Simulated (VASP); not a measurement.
Wanted: the native input for a VASP 6.6.1 run.

* Task: single point
* Functional: PBEsol
* Potentials or basis: VASP PAW PBE potentials, release 64 (Pa, Au, Ge_d)
* Cutoff: 520 eV
* k mesh: 6 × 6 × 4
* Occupations: gaussian, width 0.05 eV
* Spin: collinear spin
* Starting moments: [2.0, 0.0, 0.0] μB
* Dipole correction: no
* Further INCAR settings: ALGO = Normal; EDIFF = 1e-06; NBANDS = 30

The structure of PaGeAu lies in POSCAR:

```
PaGeAu
1.0
    4.1465061199      0.0000000000      0.0000000000
   -2.0732530600      3.5909796368      0.0000000000
    0.0000000000      0.0000000000      4.4656087960
Pa Au Ge
1 1 1
Direct
    0.0000000000      0.0000000000      0.0000000000
    0.6666666667      0.3333333333      0.5000000000
    0.3333333333      0.6666666667      0.5000000000
```

These files were run (other wordings do the same):

INCAR

```
PREC = Accurate
ENCUT = 520
EDIFF = 1E-6
ISMEAR = 0
SIGMA = 0.05
LREAL = F
LASPH = T
NELM = 150
ALGO = Normal
ISIF = 2
LWAVE = F
LCHARG = F
ISPIN = 2
MAGMOM = 2 0 0
LORBIT = 11
LMAXMIX = 6
GGA = PS
NBANDS = 30
```

KPOINTS

```
regular mesh
0
Gamma
  6 6 4
```

Potentials or basis: VASP PAW PBE potentials, release 64 (Pa, Au, Ge_d).

Launch:

```console
$ cat potpaw_PBE.64/Pa/POTCAR potpaw_PBE.64/Au/POTCAR potpaw_PBE.64/Ge_d/POTCAR > POTCAR
$ mpirun -np 1 vasp_std > vasp.out
```

Results of the run:

```
Pressure                                              : -3.8 GPa
Band gap on the k mesh                                : 0.02 eV (least direct gap 0.04 eV)
Net moment                                            : 0.00 μB per cell
Valence electrons inside the program's atomic spheres : Pa 10.29; Au 9.96; Ge 12.51
```

Caveat: the stress differs along the axes, from -16 to 3 GPa; the PAW data sets were made with another functional, which shifts forces and pressure a little; spin-orbit coupling is left out, which moves the levels of the heavy elements.

Run time: 120 s on 1 thread of AMD EPYC 7R13 Processor (Zen 3), with other jobs on the host, peak memory 0.24 GiB.
